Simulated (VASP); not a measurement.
Set up this calculation in VASP 6.6.1, as the native input.

| Item | Value |
| --- | --- |
| Task | single point |
| Functional | PBEsol |
| Potentials or basis | VASP PAW PBE potentials, release 64 (Be, Si, Au) |
| Cutoff | 600 eV |
| k mesh | 10 × 10 × 5 |
| Occupations | fermi-dirac, width 0.0133 eV |
| Spin | no spin polarisation |
| Dipole correction | no |
| Further INCAR settings | ALGO = Normal; EDIFF = 1e-06; NBANDS = 26 |

The structure of BeSiAu lies in POSCAR:

```
BeSiAu
1.0
    1.8448381460      3.1953534006      0.0000000000
   -1.8448381460      3.1953534006      0.0000000000
    0.0000000000      0.0000000000      7.5805570704
Be Si Au
2 2 2
Direct
    0.0000000000      0.0000000000      0.0000000000
    0.0000000000      0.0000000000      0.5000000000
    0.3333333333      0.3333333333      0.3505999818
    0.3333333333      0.3333333333      0.6494000182
    0.6666666667      0.6666666667      0.1773581843
    0.6666666667      0.6666666667      0.8226418157
```

One way to write it, as run:

INCAR

```
PREC     = Accurate       # precision mode
ENCUT    = 600            # plane-wave cutoff, eV
EDIFF    = 1E-6           # SCF threshold, eV
ISMEAR   = -1             # smearing method
SIGMA    = 0.0133         # smearing width, eV
LREAL    = F              # projectors in reciprocal space
LASPH    = T              # aspherical terms in the spheres
NELM     = 120            # most SCF steps
ALGO     = Normal         # electronic algorithm
ISIF     = 2              # what is computed and relaxed
LWAVE    = F              # write WAVECAR
LCHARG   = T              # write CHGCAR
GGA      = PS             # functional
LELF     = T              # ELF
LVHAR    = T            
NBANDS   = 26             # bands
GGA_COMPAT= F
```

KPOINTS

```
regular mesh
0
Gamma
  10 10 5
```

Potentials or basis: VASP PAW PBE potentials, release 64 (Be, Si, Au).

Launch:

```console
$ cat potpaw_PBE.64/Be/POTCAR potpaw_PBE.64/Si/POTCAR potpaw_PBE.64/Au/POTCAR > POTCAR
$ mpirun -np 1 vasp_std > vasp.out
```

Results of the run:

```json
{
  "Pressure": "0.1 GPa",
  "Largest force": "0.017 eV/Å",
  "Band gap on the k mesh": "zero (bands 17 and 18 overlap by 4.04 eV)"
}
```

Caveat: the PAW data sets were made with another functional, which shifts forces and pressure a little; spin-orbit coupling is left out, which moves the levels of the heavy elements.

Run time: 2.7 min on 1 thread of Intel Xeon 8481C (shared host), peak memory 0.29 GiB.
